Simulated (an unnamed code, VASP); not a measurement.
C: VASP beside the unnamed code

```
C
1.0
     2.46474    0.00000    0.00000
    -1.23237    2.13453    0.00000
     0.00000    0.00000    3.56743
C
2
Direct
  0.33333 0.66667 0.00000
  0.66667 0.33333 0.00000
```

Alike in both runs: task single point; functional PBE; dispersion D3(BJ); k mesh 24 × 24 × 14; occupations gaussian, width 0.1 eV; no spin polarisation.

```csv
,VASP,unnamed code
version,VASP 6.6.1,unnamed code
potentials or method,"VASP PAW PBE potentials, release 64 (C)","scalar-relativistic, plane waves, PAW"
plane-wave cutoff (eV),520,420
valence electrons in the cell,8,8
```

|  | VASP | unnamed code | unnamed code less VASP |
| --- | --- | --- | --- |
| gap on the k mesh at the Fermi level (eV) | none | none | - |
| pressure (GPa) | 0.4 | 0.0 | -0.42 |
| traceless stress, the component that is largest in VASP (GPa) | -0.43 | 0.08 | +0.504 |

A gap of «none» marks a metal or a gap that the smearing closes.

Run times:

- unnamed code: 3 s of wall time on 1 thread of an Intel Xeon 6975P-C (Granite Rapids), started by `dft run input.yaml --threads 1 --pin off --max-ram 2560MiB --backend cpu --events-out ev --progress --plain --runs-dir out`.

Each run was timed once on a shared host, so it is rough. A time includes anything else that the run computed. The unnamed code was a development build.
